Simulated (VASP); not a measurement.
System: NiSO, a slab with vacuum.

```xyz
3
Lattice="3.0482 0.0000 0.0000 -1.5241 2.6398 0.0000 0.0000 0.0000 28.7292" Properties=species:S:1:pos:R:3 pbc="T T T"
Ni    0.0000    0.0000    9.1206
O     0.0000    1.7599   10.0089
S     1.5241    0.8799    7.8705
```

Base run:

```yaml
Program: VASP 6.6.1
Functional: r2SCAN
Potentials_or_basis: VASP PAW PBE potentials, release 64 (Ni, O, S)
Cutoff: 520 eV
k_mesh: 12 × 12 × 1
Occupations: gaussian, width 0.01 eV
Spin: no spin polarisation
```

Its results: band gap on the k mesh 0.52 eV (least direct gap 1.15 eV); largest force 0.039 eV/Å.

Problem. The run is repeated on the same cell with these changes: functional from r2SCAN to PBE; further incar settings from ALGO = Normal; EDIFF = 1e-07; NBANDS = 18 to ALGO = Normal; EDIFF = 1e-06; NBANDS = 18. What comes out?

Solution. Band gap on the k mesh 0.31 eV (least direct gap 0.93 eV); largest force 0.324 eV/Å.

Caveats: the PAW data sets were made with another functional, which shifts forces and pressure a little (at least some runs).

A k mesh can miss the band edges.

Wall-clock times with 3 atoms in the input: PBE single point, 1.9 min; r2SCAN single point, 7.3 min. They ran on one MPI rank of Intel Xeon Platinum 8259CL (Skylake/Cascade Lake). Launch command: `mpirun -np 1 vasp_std > vasp.out`. This isn't a like-for-like benchmark. The hosts were shared with other jobs, which can slow a run.
